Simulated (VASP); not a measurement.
## MgZn3O4: single point with PBEsol

The system is MgZn3O4.

```
O Zn Mg
1.0
     8.49880    0.00000    0.00000
     0.00000    4.24940    0.00000
     0.00000    0.00000    4.24940
O Zn Mg
8 6 2
Direct
  0.25208 0.03514 0.99457
  0.75773 0.00697 0.98037
  0.99105 0.52052 0.94783
  0.49525 0.49485 0.96593
  0.99322 0.00697 0.53305
  0.47639 0.97037 0.49626
  0.26524 0.49907 0.49344
  0.75780 0.48953 0.49996
  0.02141 0.98972 0.99205
  0.24026 0.50722 0.03306
  0.74730 0.46731 0.97971
  0.75292 0.98821 0.53561
  0.98935 0.46130 0.51571
  0.51758 0.52412 0.49086
  0.50923 0.02996 0.97797
  0.25259 0.97586 0.47243
```

* Program: VASP 6.6.1
* Task: single point
* Functional: PBEsol
* Potentials or basis: VASP PAW PBE potentials, release 64 (O, Zn, Mg)
* Cutoff: 600 eV
* k mesh: 1 × 1 × 1, shifted
* Occupations: fermi-dirac, width 0.05 eV
* Spin: no spin polarisation

* Largest force: 2.794 eV/Å

Forces in eV/Å, atoms in the order of the input:
```
O   -0.287 -0.931 -0.012
O   -0.321 -0.655  1.676
O    0.486 -0.208  2.636
O    0.654  0.627  0.851
O    0.673 -0.769 -1.810
O    2.482  1.185 -0.489
O   -0.821 -0.187  0.171
O   -0.936  0.203 -0.896
Zn  -0.961  0.154  0.648
Zn   0.643 -0.068 -1.196
Zn   0.163  1.237  1.003
Zn  -0.068 -0.336 -1.919
Zn   0.984  0.865 -1.860
Zn  -0.962 -0.882 -0.422
Mg  -1.022 -1.229  0.503
Mg  -0.708  0.994  1.115
```

Levels at points of the mesh, in eV from the Fermi level:
```
           k point  band 59  band 60  band 61  band 62  band 63  band 64
(0.25, 0.25, 0.25)    -0.34    -0.17    -0.02     0.05     4.35     5.23
```

Wall time 3.2 min on 1 thread of Intel Xeon 8481C (shared host), peak memory 0.29 GiB.

Caveat: the k points lie up to 0.74 Å⁻¹ apart; the cell carries a net charge on a neutralising background, which shifts energy and pressure; the cell is charged against a uniform background, so pressure and absolute levels hang on convention; the PAW data sets were made with another functional, which shifts forces and pressure a little.
